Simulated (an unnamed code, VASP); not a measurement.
## One calculation of MgO, two programs

File INCAR:

```
SYSTEM = MgO
PREC = Accurate
ENCUT = 520
EDIFF = 1E-6
ISMEAR = 0
SIGMA = 0.05
LREAL = .False.
LASPH = .True.
NELM = 100
ALGO = Normal
ISIF = 2
LWAVE = .False.
LCHARG = .True.
GGA = PE
LELF = .True.
LVHAR = .True.
NBANDS = 16
```

File KPOINTS:

```
Automatic mesh
0
Gamma
  9 9 6
  0 0 0
```

POSCAR

```
MgO
1.0
    3.3981675358      0.0000000000      0.0000000000
   -1.6990837679      2.9428994123      0.0000000000
    0.0000000000      0.0000000000      5.2495861087
Mg O
2 2
Direct
    0.3392943318      0.6785886635      0.0063188067
    0.6726276651      0.3452553302      0.5063188067
    0.3242776382      0.6485552763      0.3982811933
    0.6576109715      0.3152219430      0.8982811933
```

Input for the unnamed code:

```yaml
crystal:
  lattice:
    - [3.3981675358, 0.0, 0.0]
    - [-1.6990837679, 2.9428994123, 0.0]
    - [0.0, 0.0, 5.2495861087]
  atoms:
    - { symbol: Mg, position: [0.3392943318, 0.6785886635, 0.0063188067] }
    - { symbol: Mg, position: [0.6726276651, 0.3452553302, 0.5063188067] }
    - { symbol: O, position: [0.3242776382, 0.6485552763, 0.3982811933] }
    - { symbol: O, position: [0.6576109715, 0.315221943, 0.8982811933] }
basis:
  ecutwfc: 520.0
kpoints:
  mp_grid: { grid: [9, 9, 6] }
hamiltonian:
  xc: pbe
  pseudopotentials: { kind: paw, paw: { folder: soft_1 } }
scf:
  occupations: { method: gaussian, width: 0.05 }
output:
  forces: true
  stress: true
  eigenvalues: true
```

Change from the starting cell: mode 11 frozen in at -0.052 Å, equal normal strain along x, y and z +0.0250.

Alike in both runs: task single point; functional PBE; k mesh 9 × 9 × 6; occupations gaussian, width 0.05 eV; no spin polarisation.

|  | VASP | unnamed code |
| --- | --- | --- |
| version | VASP 6.6.1 | unnamed code |
| potentials or method | VASP PAW PBE potentials, release 64 (Mg, O) | scalar-relativistic, plane waves, PAW |
| plane-wave cutoff (eV) | 520 | 520 |
| valence electrons in the cell | 16 | 32 |

|  | VASP | unnamed code | unnamed code less VASP |
| --- | --- | --- | --- |
| gap on the k mesh at the Fermi level (eV) | 2.99 | 3.01 | +0.021 |
| least direct gap on the mesh (eV) | 2.99 | 3.01 | +0.021 |
| pressure (GPa) | -7.3 | -6.9 | +0.46 |
| traceless stress, the component that is largest in VASP (GPa) | -1.25 | -1.24 | +0.012 |
| rms of the force components (eV/Å) | 0.369 | 0.366 | -0.0032 |

Atom by atom the forces differ by 0.003 eV/Å (rms over components). With one functional, cell and mesh, what is left measures potentials, basis and numerics. VASP's potentials hold 16 valence electrons a cell and the unnamed code's 32, so a difference there can come from the potentials and not from the codes.

How long it took:

|  | unnamed code | VASP |
| --- | --- | --- |
| wall time | 30 s | not given |
| run on | 1 thread | 1 core |
| processor | Arm Neoverse N1 | Intel Xeon Platinum 8259CL (Skylake/Cascade Lake) |
| launch command | `dft run input.yaml --threads 1 --pin off --max-ram 2048MiB --backend cpu --events-out ev --progress --plain --runs-dir out` | `mpirun -np 1 vasp_std > vasp.out` |

Each time is that of a single run on a shared host, so it is rough. A run may also have computed things that aren't shown. The unnamed code was a development build. These times show the scale of the cost.
